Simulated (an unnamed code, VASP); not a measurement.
**Al16Au: VASP beside the unnamed code**

File INCAR:

```
ALGO = Normal ; DIPOL = 0.5 0.5 0.301
EDIFF = 1E-7 ; ENCUT = 520
GGA = PE ; IDIPOL = 3
ISIF = 2 ; ISMEAR = 0
IVDW = 12 ; LASPH = True
LCHARG = True ; LDIPOL = True
LELF = True ; LREAL = Auto
LVACPOTAV = True ; LVHAR = True
LWAVE = False ; NBANDS = 44
NELM = 60 ; PREC = Accurate
SIGMA = 0.1
```

Contents of KPOINTS:

```
k-points
0
Gamma
  5 4 1
```

Contents of POSCAR:

```
Al16Au
1.0
    5.6324246412      0.0000000000      0.0000000000
    0.0000000000      7.9654513166      0.0000000000
    0.0000000000      0.0000000000     21.2293510975
Al Au
16 1
Direct
    0.2500000000      0.2500000000      0.1884183827
    0.2500000000      0.7500000000      0.1884183827
    0.7500000000      0.2500000000      0.1884183827
    0.7500000000      0.7500000000      0.1884183827
    0.0000000000      0.0000000000      0.2547466541
    0.0000000000      0.5000000000      0.2547466541
    0.5000000000      0.0000000000      0.2547466541
    0.5000000000      0.5000000000      0.2547466541
    0.2500000000      0.2500000000      0.3240951258
    0.2500000000      0.7500000000      0.3240951258
    0.7500000000      0.2500000000      0.3240951258
    0.7500000000      0.7500000000      0.3240951258
    0.0000000000      0.0000000000      0.3876402562
    0.0000000000      0.5000000000      0.3876402562
    0.5000000000      0.0000000000      0.3876402562
    0.5000000000      0.5000000000      0.3876402562
    0.2500000000      0.1875000000      0.4912703667
```

Input for the unnamed code:

```yaml
crystal:
  lattice:
    - [5.6324246412, 0.0, 0.0]
    - [0.0, 7.9654513166, 0.0]
    - [0.0, 0.0, 21.2293510975]
  atoms:
    - { symbol: Al, position: [0.25, 0.25, 0.1884183827] }
    - { symbol: Al, position: [0.25, 0.75, 0.1884183827] }
    - { symbol: Al, position: [0.75, 0.25, 0.1884183827] }
    - { symbol: Al, position: [0.75, 0.75, 0.1884183827] }
    - { symbol: Al, position: [0.0, 0.0, 0.2547466541] }
    - { symbol: Al, position: [0.0, 0.5, 0.2547466541] }
    - { symbol: Al, position: [0.5, 0.0, 0.2547466541] }
    - { symbol: Al, position: [0.5, 0.5, 0.2547466541] }
    - { symbol: Al, position: [0.25, 0.25, 0.3240951258] }
    - { symbol: Al, position: [0.25, 0.75, 0.3240951258] }
    - { symbol: Al, position: [0.75, 0.25, 0.3240951258] }
    - { symbol: Al, position: [0.75, 0.75, 0.3240951258] }
    - { symbol: Al, position: [0.0, 0.0, 0.3876402562] }
    - { symbol: Al, position: [0.0, 0.5, 0.3876402562] }
    - { symbol: Al, position: [0.5, 0.0, 0.3876402562] }
    - { symbol: Al, position: [0.5, 0.5, 0.3876402562] }
    - { symbol: Au, position: [0.25, 0.1875, 0.4912703667] }
basis:
  ecutwfc: 420
kpoints:
  mp_grid: { grid: [5, 4, 1] }
hamiltonian:
  xc: pbe
  dispersion: d3bj
scf:
  occupations: { method: gaussian, width: 0.1 }
output:
  forces: true
  eigenvalues: true
efield:
  axis: 3
  dipole_correction: true
  ramp_width: 0.04
```

Alike in both runs: task single point; functional PBE; dispersion D3(BJ); k mesh 5 × 4 × 1; occupations gaussian, width 0.1 eV; no spin polarisation.

```csv
,VASP,unnamed code
version,VASP 6.6.1,unnamed code
potentials or method,"VASP PAW PBE potentials, release 64 (Al, Au)","scalar-relativistic, plane waves, PAW"
plane-wave cutoff (eV),520,420
valence electrons in the cell,59,67
```

|  | VASP | unnamed code | unnamed code less VASP |
| --- | --- | --- | --- |
| gap on the k mesh at the Fermi level (eV) | none | none | - |
| rms of the force components (eV/Å) | 0.297 | 0.297 | -0.0002 |
| work function, face that differs most (eV) | 4.81 | 4.80 | -0.004 |

Atom by atom the forces differ by 0.002 eV/Å (rms over components). A gap of «none» marks a metal or a gap that the smearing closes. VASP's potentials hold 59 valence electrons a cell and the unnamed code's 67, so a difference there can come from the potentials and not from the codes.

Spin-orbit coupling is off throughout.

Cost of the runs:

- unnamed code: 19 s of wall time on 1 thread of an Intel Xeon 6975P-C (Granite Rapids), started by `dft run input.yaml --threads 1 --pin off --max-ram 3072MiB --backend cpu --events-out ev --progress --plain --runs-dir out`.

Each time is that of a single run on a host shared with other jobs, which can slow it. A time includes anything else that the run computed. The unnamed code was a development build. These times show the scale of the cost.
